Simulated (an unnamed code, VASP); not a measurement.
# Tl2Zn: VASP beside the unnamed code

```
Zn Tl
1.0
     3.43916   -0.21242    0.30840
     0.35879    6.21022   -0.14626
     1.22559    2.41465    7.58553
Zn Tl
2 4
Direct
  0.81622 0.14118 0.52981
  0.35050 0.46993 0.47019
  0.72687 0.65349 0.71555
  0.14071 0.10232 0.87161
  0.43976 0.95762 0.28445
  0.02593 0.50879 0.12839
```

Alike in both runs: functional PBE; k mesh 10 × 6 × 4; occupations gaussian, width 0.1 eV; no spin polarisation.

The unnamed code relaxed the structure, and its values are those at the end. VASP's run is a single point on that final structure, the one shown.

|  | VASP | unnamed code |
| --- | --- | --- |
| version | VASP 6.6.1 | unnamed code |
| potentials or method | VASP PAW PBE potentials, release 64 (Zn, Tl_d) | scalar-relativistic, plane waves, PAW |
| plane-wave cutoff (eV) | 520 | 420 |
| valence electrons in the cell | 76 | 76 |

The unnamed code gave:

- gap on the k mesh at the Fermi level (eV): none
- pressure (GPa): 0.0
- rms of the force components (eV/Å): 0.000

**Question.** Estimate VASP's values.

**Answer.** gap on the k mesh at the Fermi level (eV): none; pressure (GPa): 0.0; rms of the force components (eV/Å): 0.003.

A gap of «none» marks a metal or a gap that the smearing closes.

Spin-orbit coupling is off throughout.

Cost of the runs:

- unnamed code: 70 s of wall time on 3 threads of an Intel Xeon 6975P-C (Granite Rapids), started by `dft run input.yaml --threads 3 --pin off --max-ram 7680MiB --backend cpu --events-out ev --progress --plain --runs-dir out`.

Each run was timed once on a host shared with other jobs, which can slow it. The unnamed code's time covers its whole relaxation, of 5 steps. The unnamed code was a development build. These times show the scale of the cost.
